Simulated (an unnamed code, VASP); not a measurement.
**Two plane-wave programs on Ge2SbO3**

```
CELL_PARAMETERS angstrom
2.84493 1.64252 3.86281
-2.84493 1.64252 3.86281
0.00000 -3.28504 3.86281
ATOMIC_POSITIONS crystal
Ge 0.24186 0.24186 0.24186
Ge 0.75814 0.75814 0.75814
Sb 0.50000 0.50000 0.50000
O 0.00000 0.00000 0.50000
O 0.50000 0.00000 0.00000
O 0.00000 0.50000 0.00000
```

Alike in both runs: functional PBE; k mesh 12 × 12 × 12; occupations gaussian, width 0.1 eV; no spin polarisation.

The unnamed code relaxed the structure, and its values are those at the end. VASP's run is a single point on that final structure, the one shown.

|  | VASP | unnamed code |
| --- | --- | --- |
| version | VASP 6.6.1 | unnamed code |
| potentials or method | VASP PAW PBE potentials, release 64 (Ge_d, Sb, O) | scalar-relativistic, plane waves, PAW |
| plane-wave cutoff (eV) | 520 | 420 |
| valence electrons in the cell | 51 | 61 |

|  | VASP | unnamed code | unnamed code less VASP |
| --- | --- | --- | --- |
| gap on the k mesh at the Fermi level (eV) | none | none | - |
| pressure (GPa) | -0.1 | 0.0 | +0.12 |
| rms of the force components (eV/Å) | 0.006 | 0.001 | -0.0042 |

A gap of «none» marks a metal or a gap that the smearing closes. VASP's potentials hold 51 valence electrons a cell and the unnamed code's 61, so a difference there can come from the potentials and not from the codes.

Spin-orbit coupling is off throughout.

Time and hardware:

|  | unnamed code | VASP |
| --- | --- | --- |
| wall time | 117 s | not given |
| run on | 1 thread | 1 core |
| processor | Intel Xeon 6975P-C (Granite Rapids) | virtual AMD Turin |
| launch command | `dft run input.yaml --threads 1 --pin off --max-ram 2560MiB --backend cpu --events-out ev --progress --plain --runs-dir out` | `mpirun -np 1 vasp_std > vasp.out` |

Each time is that of a single run on a host shared with other jobs, which can slow it. The unnamed code's time covers its whole relaxation, of 4 steps. The unnamed code was a development build. These times show the scale of the cost.
